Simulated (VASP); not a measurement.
A run of VASP 6.6.1 is set up as follows.

Contents of POSCAR:

```
CsTi
1.0
    0.0000000000      3.1543832100      3.1543832100
    3.1543832100      0.0000000000      3.1543832100
    3.1543832100      3.1543832100      0.0000000000
Cs Ti
1 1
Direct
    0.5000000000      0.5000000000      0.5000000000
    0.0000000000      0.0000000000      0.0000000000
```

INCAR.step1

```
SYSTEM = CsTi
  ALGO = Normal
  EDIFF = 1E-5
  ENCUT = 400
  GGA = PE
  GGA_COMPAT = .FALSE.
  ISIF = 2
  ISMEAR = 0
  LASPH = .TRUE.
  LCHARG = .FALSE.
  LREAL = .FALSE.
  LWAVE = .TRUE.
  NBANDS = 18
  NELM = 120
  PREC = Accurate
  SIGMA = 0.1
```

Contents of INCAR.step2:

```
SYSTEM = CsTi
  ALGO = Normal
  EDIFF = 1E-6
  ENCUT = 400
  GGA = PE
  GGA_COMPAT = .FALSE.
  HFSCREEN = 0.2079
  ISIF = 2
  ISMEAR = 0
  ISTART = 1
  LASPH = .TRUE.
  LCHARG = .FALSE.
  LHFCALC = .TRUE.
  LREAL = .FALSE.
  LWAVE = .FALSE.
  NBANDS = 18
  NELM = 120
  PREC = Accurate
  PRECFOCK = Normal
  SIGMA = 0.1
```

The input KPOINTS:

```
k-points
0
G
  4 4 4
  0 0 0
```

Potentials or basis: VASP PAW PBE potentials, release 64 (Cs_sv, Ti_sv).

Run with:

```bash
$ cat potpaw_PBE.64/Cs_sv/POTCAR potpaw_PBE.64/Ti_sv/POTCAR > POTCAR
$ cp INCAR.step1 INCAR
$ mpirun -np 1 vasp_std > vasp.out
$ cp INCAR.step2 INCAR
$ mpirun -np 1 vasp_std > vasp.out
```

Q: What does it give for the band gap on the k mesh?

A: Zero (an odd number of electrons rules out a gap without spin polarisation).

Q: Estimate the pressure.

A: 6.4 GPa.

Caveat: the k points lie up to 0.43 Å⁻¹ apart, too coarse for converged energies and pressures of a metal; the PAW data sets were made with another functional, which shifts forces and pressure a little; spin-orbit coupling is left out, which moves the levels of the heavy elements.

Time and hardware: the HSE06 single point behind this (2 atoms in its input) took 12 min on one MPI rank of Intel Xeon 8481C. The host was shared with other jobs.
